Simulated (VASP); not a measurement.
# Te (P6_3/mmc) in VASP: a series of runs, part 2 of 2

VASP 6.6.1.

## Step 3: Single point, PBEsol

This run uses another cell than the first one, of 29.51 Å³/atom.

File INCAR:

```
SYSTEM = Te
  PREC = Accurate
  ENCUT = 500
  EDIFF = 1E-6
  ISMEAR = -1
  SIGMA = 0.05
  LREAL = .FALSE.
  LASPH = .TRUE.
  NELM = 120
  ALGO = Normal
  ISIF = 2
  LWAVE = .FALSE.
  LCHARG = .FALSE.
  GGA = PS
  NBANDS = 13
  GGA_COMPAT = .FALSE.
```

File KPOINTS:

```
regular mesh
0
G
  14 14 8
  0 0 0
```

File POSCAR:

```
Te
1.0
    3.9409959144      0.0000000000      0.0000000000
   -1.9704979572      3.4130025781      0.0000000000
    0.0000000000      0.0000000000      4.3872505860
Te
2
Direct
    0.3333333333      0.6666666667      0.2500000000
    0.6666666667      0.3333333333      0.7500000000
```

Potentials or basis: VASP PAW PBE potentials, release 64 (Te).

On the command line:

```console
cat potpaw_PBE.64/Te/POTCAR > POTCAR
mpirun -np 1 vasp_std > vasp.out
```

OUTCAR:

```text
SYSTEM = Te
   PREC = Accurate
   ENCUT = 500
   EDIFF = 1E-6
   ISMEAR = -1
   LREAL = .FALSE.
   LASPH = .TRUE.
   NELM = 120
   ISIF = 2
   GGA = PS

 ion  position               nearest neighbor table
   1  0.333  0.667  0.250-   2 3.16   2 3.16   2 3.16   2 3.16   2 3.16   2 3.16
   2  0.667  0.333  0.750-   1 3.16   1 3.16   1 3.16   1 3.16   1 3.16   1 3.16

  LATTYP: Found a hexagonal cell.
 ALAT       =     3.9409959144
 C/A-ratio  =     1.1132339848

  Lattice vectors:

 A1 = (   3.9409959144,   0.0000000000,   0.0000000000)
 A2 = (  -1.9704979572,   3.4130025781,   0.0000000000)
 A3 = (   0.0000000000,   0.0000000000,   4.3872505860)

Analysis of symmetry for initial positions (statically):
=====================================================================
 Subroutine PRICEL returns:
 Original cell was already a primitive cell.

 Routine SETGRP: Setting up the symmetry group for a
 hexagonal supercell.

 Subroutine GETGRP returns: Found 24 space group operations
 (whereof 12 operations were pure point group operations)
 out of a pool of 24 trial point group operations.

The static configuration has the point symmetry D_3d.
 The point group associated with its full space group is D_6h.

Analysis of symmetry for dynamics (positions and initial velocities):
=====================================================================
 Subroutine PRICEL returns:
 Original cell was already a primitive cell.

 Routine SETGRP: Setting up the symmetry group for a
 hexagonal supercell.

 Subroutine GETGRP returns: Found 24 space group operations
 (whereof 12 operations were pure point group operations)
 out of a pool of 24 trial point group operations.

The dynamic configuration has the point symmetry D_3d.
 The point group associated with its full space group is D_6h.

 Subroutine INISYM returns: Found 24 space group operations
 (whereof 12 operations are pure point group operations),
 and found     1 'primitive' translations

----------------------------------------------------------------------------------------

[... 123 lines left out ...]
 non-spin polarized calculation
  energy-cutoff  :      500.00
  volume of cell :       59.01
 maximum number of plane-waves:      1524
 NGX is ok and might be reduce to    30

 number of electron      11.9999999 magnetization

 Free energy of the ion-electron system (eV)
  ---------------------------------------------------
  ext. energy  EPLUGINS =         0.00000000
  ---------------------------------------------------
  free energy    TOTEN  =        -6.79557750 eV

  energy without entropy =       -6.78585040  energy(sigma->0) =       -6.79071395

 E-fermi :   7.4571     XC(G=0):  -9.9380

 val. band max:        7.4463123822   @ k =   0.2143   0.0000   0.0000
 cond. band min:       7.4637664631   @ k =   0.2857   0.1429   0.0000
 fundamental gap:      0.0174540808
 Fermi energy:         7.4571197336

 k-point     1 :       0.0000    0.0000    0.0000
  band No.  band energies     occupation
      1      -6.6609      2.00000
      2      -1.1937      2.00000
      3       2.4968      2.00000
      4       5.7037      2.00000
      5       5.7037      2.00000
      6       8.4877      0.00000
      7       8.4877      0.00000
      8      10.4803      0.00000
      9      11.0873      0.00000
     10      13.3640      0.00000
     11      15.3980      0.00000
     12      15.3980      0.00000
     13      16.7222      0.00000
[... 354 lines left out ...]
  band No.  band energies     occupation
      1      -4.1537      2.00000
      2      -3.7193      2.00000
      3       2.0228      2.00000
      4       5.3495      2.00000
      5       5.6053      2.00000
      6       5.9049      2.00000
      7       6.1045      2.00000
      8       8.2692      0.00000
      9      12.3128      0.00000
     10      13.4171      0.00000
     11      14.8321      0.00000
     12      15.0669      0.00000
     13      20.0525      0.00000

 [... further k-points ...]

------------------------ aborting loop because EDIFF is reached ----------------------------------------

  FORCE on cell =-STRESS in cart. coord.  units (eV):
  Direction    XX          YY          ZZ          XY          YZ          ZX
  --------------------------------------------------------------------------------------
  -------------------------------------------------------------------------------------
  Total        0.0094387      0.0094387      0.0094064      0.0000000     -0.0000000      0.0000000
  in kB        0.2562646      0.2562646      0.2553883      0.0000000     -0.0000000      0.0000000
  external PRESSURE =       0.2559725 kB  Pullay stress =       0.0000000 kB

 VOLUME and BASIS-vectors are now :
 -----------------------------------------------------------------------------
  energy-cutoff  :      500.00
  volume of cell :       59.01
      direct lattice vectors                 reciprocal lattice vectors
     3.940995914  0.000000000  0.000000000     0.253742968  0.146498571  0.000000000
    -1.970497957  3.413002578  0.000000000     0.000000000  0.292997142  0.000000000
     0.000000000  0.000000000  4.387250586     0.000000000  0.000000000  0.227933185

 POSITION                                       TOTAL-FORCE (eV/Angst)
 -----------------------------------------------------------------------------------
     -0.00000      2.27534      1.09681        -0.000000      0.000000      0.000000
      1.97050      1.13767      3.29044         0.000000     -0.000000      0.000000
 -----------------------------------------------------------------------------------
    total drift:                                0.000000     -0.000000      0.000000

  FREE ENERGIE OF THE ION-ELECTRON SYSTEM (eV)
  ---------------------------------------------------
  free  energy   TOTEN  =        -6.7955774959 eV

  energy  without entropy=       -6.7858504046  energy(sigma->0) =       -6.79071395
```

OSZICAR:

```text
N       E                     dE             d eps       ncg     rms          rms(c)
DAV:   1     0.427026583129E+02    0.42703E+02   -0.44922E+03  3120   0.728E+02
DAV:   2    -0.435516249133E+01   -0.47058E+02   -0.45039E+02  4181   0.115E+02
DAV:   3    -0.676519608113E+01   -0.24100E+01   -0.23919E+01  4040   0.282E+01
DAV:   4    -0.679829263932E+01   -0.33097E-01   -0.33084E-01  3719   0.396E+00
DAV:   5    -0.679901404123E+01   -0.72140E-03   -0.72140E-03  4035   0.590E-01    0.108E+01
DAV:   6    -0.679659303377E+01    0.24210E-02   -0.25440E-03  3675   0.277E-01    0.665E+00
DAV:   7    -0.679560182573E+01    0.99121E-03   -0.48876E-03  3720   0.386E-01    0.166E-01
DAV:   8    -0.679557731503E+01    0.24511E-04   -0.16456E-04  3685   0.791E-02    0.117E-01
DAV:   9    -0.679557749590E+01   -0.18087E-06   -0.97869E-06  4067   0.190E-02
   1 F= -.67955775E+01 E0= -.67907140E+01  d E =-.972709E-02
```

Run time: 50 s. Hardware: 1 thread of Intel Xeon (Emerald Rapids), shared host; peak memory 0.22 GiB.

What came out:

- Free energy: -6.7956 eV
- Pressure: 0.0 GPa
- Band gap on the k mesh: zero (bands 6 and 7 overlap by 2.38 eV)

Levels at points of the mesh, in eV from the Fermi level:
| k point | band 4 | band 5 | band 6 | band 7 | band 8 | band 9 |
| --- | --- | --- | --- | --- | --- | --- |
| (0.00, 0.00, 0.00) | -1.75 | -1.75 | 1.03 | 1.03 | 3.02 | 3.63 |
| (0.50, 0.00, 0.00) | -3.37 | -2.89 | -1.12 | -0.81 | 2.22 | 2.76 |
| (0.00, 0.00, 0.50) | -0.49 | -0.31 | -0.31 | -0.31 | -0.31 | 6.49 |
| (0.50, 0.00, 0.50) | -5.86 | -1.43 | -1.43 | 0.98 | 0.98 | 7.13 |

Caveat: the PAW data sets were made with another functional, which shifts forces and pressure a little; spin-orbit coupling is left out, which moves the levels of the heavy elements.
